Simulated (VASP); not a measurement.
Input of a VASP 6.6.1 run:

File INCAR:

```
SYSTEM = MoS2
  PREC = Accurate
  ENCUT = 520
  EDIFF = 1E-7
  ISMEAR = -1
  SIGMA = 0.02
  LREAL = .False.
  LASPH = .True.
  NELM = 150
  ALGO = Normal
  ISIF = 2
  LWAVE = .False.
  LCHARG = .True.
  MAGMOM = 0 0 0 0 0 0 0 0 0
  LORBIT = 11
  LSORBIT = .True.
  GGA_COMPAT = .False.
  LORBMOM = .True.
  LMAXMIX = 4
  LDIPOL = .True.
  IDIPOL = 3
  DIPOL = 0.5 0.5 0.299
  GGA = PE
  LVHAR = .True.
  LVACPOTAV = .True.
  NBANDS = 39
```

Contents of KPOINTS:

```
regular mesh
0
Gamma
  9 9 1
  0 0 0
```

The input POSCAR:

```
MoS2
1.0
    3.2137650255      0.0000000000      0.0000000000
   -1.6068825128      2.7832021538      0.0000000000
    0.0000000000      0.0000000000     30.1028110312
Mo S
1 2
Direct
    0.0000000000      0.0000000000      0.2989754010
    0.3333333333      0.6666666667      0.3506585533
    0.6666666667      0.3333333333      0.2472922487
```

Potentials or basis: VASP PAW PBE potentials, release 64 (Mo_sv, S).

Command:

```bash
$ cat potpaw_PBE.64/Mo_sv/POTCAR potpaw_PBE.64/S/POTCAR > POTCAR
$ mpirun -np 1 vasp_ncl > vasp.out
```

Task: Estimate the net moment.

Result: 0.00 μB per cell.

Task: Predict the work function of the lower face.

Result: 5.14 eV.

Moments on the atoms (μB; x, y, z):
```
Mo  0.00 0.00 0.00
S   0.00 0.00 0.00
S   0.00 0.00 0.00
```

Time and hardware: the PBE single point with spin-orbit coupling behind this (3 atoms in its input) needed 15 min on one MPI rank of virtual AMD Turin. The host was shared, so the time is rough.
